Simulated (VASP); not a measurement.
Here is a VASP 6.6.1 calculation.

The input INCAR:

```
ALGO     = Normal         # electronic algorithm
DIPOL    = 0.5 0.5 0.377
EDIFF    = 1E-6           # SCF threshold, eV
ENCUT    = 520            # plane-wave cutoff, eV
GGA      = PE             # functional
GGA_COMPAT= False        
IDIPOL   = 3            
ISIF     = 2              # what is computed and relaxed
ISMEAR   = 0              # smearing method
IVDW     = 12             # dispersion correction
LASPH    = True           # aspherical terms in the spheres
LCHARG   = True           # write CHGCAR
LDIPOL   = True         
LELF     = True           # ELF
LREAL    = False          # projectors in reciprocal space
LVACPOTAV= True         
LVHAR    = True         
LWAVE    = False          # write WAVECAR
NBANDS   = 26             # bands
NELM     = 120            # most SCF steps
NELMDL   = -8           
PREC     = Accurate       # precision mode
SIGMA    = 0.05           # smearing width, eV
```

Contents of KPOINTS:

```
k-points
0
Gamma
  9 9 1
```

POSCAR

```
ZnO
1.0
    3.2718507653      0.0000000000      0.0000000000
   -1.6359253827      2.8335058801      0.0000000000
    0.0000000000      0.0000000000     17.5000000000
Zn O
2 2
Direct
    0.3333333333      0.6666666667      0.2571428571
    1.0000000000      1.0000000000      0.4971428571
    0.6666666667      0.3333333333      0.2571428571
    0.6666666667      1.3333333333      0.4971428571
```

Potentials or basis: VASP PAW PBE potentials, release 64 (Zn, O).

Run with:

```sh
$ cat potpaw_PBE.64/Zn/POTCAR potpaw_PBE.64/O/POTCAR > POTCAR
$ mpirun -np 1 vasp_std > vasp.out
```

**Question.** Predict the largest force.

**Answer.** 0.062 eV/Å.

**Question.** Predict the dispersion energy per atom.

**Answer.** -0.104 eV.

Forces on the atoms (eV/Å):
```
Zn   0.000  0.000  0.062
Zn   0.000  0.000 -0.062
O    0.000  0.000  0.000
O    0.000  0.000  0.000
```

Caveat: the cell differs from its parent crystal (layers slid over each other).

Run time: the PBE+D3(BJ) single point behind this (4 atoms in its input) took 2 min on one MPI rank of Intel Xeon 8259CL. The host was shared, so the time is rough.
